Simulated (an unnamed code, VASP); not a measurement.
# One calculation of C, two programs

INCAR

```
SYSTEM = C
  PREC = Accurate
  ENCUT = 520
  EDIFF = 1E-6
  ISMEAR = 0
  SIGMA = 0.05
  LREAL = .False.
  LASPH = .True.
  NELM = 60
  ALGO = Normal
  ISIF = 2
  LWAVE = .False.
  LCHARG = .False.
  NBANDS = 11
```

File KPOINTS:

```
regular mesh
0
Gamma
  12 12 12
  0 0 0
```

File POSCAR:

```
C
1.0
    0.0000000000      1.6824554827      1.8981462755
    1.6824554827      0.0000000000      1.8981462755
    1.6824554827      1.6824554827      0.0000000000
C
2
Direct
    0.5000000000      0.5000000000      0.5000000000
    0.7500000000      0.7500000000      0.7500000000
```

Input for the unnamed code:

```yaml
crystal:
  lattice:
    - [0.0, 1.6824554827, 1.8981462755]
    - [1.6824554827, 0.0, 1.8981462755]
    - [1.6824554827, 1.6824554827, 0.0]
  atoms:
    - { symbol: C, position: [0.5, 0.5, 0.5] }
    - { symbol: C, position: [0.75, 0.75, 0.75] }
basis:
  ecutwfc: 520.0
kpoints:
  mp_grid: { grid: [12, 12, 12] }
hamiltonian:
  xc: lda
  pseudopotentials: { kind: paw, paw: { folder: soft_1 } }
scf:
  occupations: { method: gaussian, width: 0.05 }
output:
  forces: true
  stress: true
  eigenvalues: true
```

Alike in both runs: task single point; functional LDA; k mesh 12 × 12 × 12; occupations gaussian, width 0.05 eV; no spin polarisation.

|  | VASP | unnamed code |
| --- | --- | --- |
| version | VASP 6.6.1 | unnamed code |
| potentials or method | VASP PAW LDA potentials, release 64 (C), cutoff 520 eV | scalar-relativistic, plane waves, PAW |
| valence electrons in the cell | 8 | 8 |

The unnamed code gave:

| Quantity | Value |
| --- | --- |
| gap on the k mesh at the Fermi level (eV) | 2.72 |
| least direct gap on the mesh (eV) | 4.62 |
| pressure (GPa) | 12.2 |
| traceless stress, the component that is largest in VASP (GPa) | -88.22 |

Problem. Which values does VASP return?

Solution. gap on the k mesh at the Fermi level (eV): 2.70; least direct gap on the mesh (eV): 4.62; pressure (GPa): 14.0; traceless stress, the component that is largest in VASP (GPa): -88.09.

LDA's correlation is that of Perdew and Zunger in VASP and of Perdew and Wang (1992) in the unnamed code.

How long it took:

|  | unnamed code | VASP |
| --- | --- | --- |
| wall time | 1.1 s | not given |
| run on | 1 thread | 1 core |
| processor | Arm Neoverse V2 | Intel Xeon 6975P-C |
| launch command | `dft run input.yaml --threads 1 --pin off --max-ram 2048MiB --backend cpu --events-out ev --progress --plain --runs-dir out` | `mpirun -np 1 vasp_std > vasp.out` |

Each time is that of a single run on a shared host, so it is rough. A time includes anything else that the run computed. The unnamed code was a development build. These times show the scale of the cost.
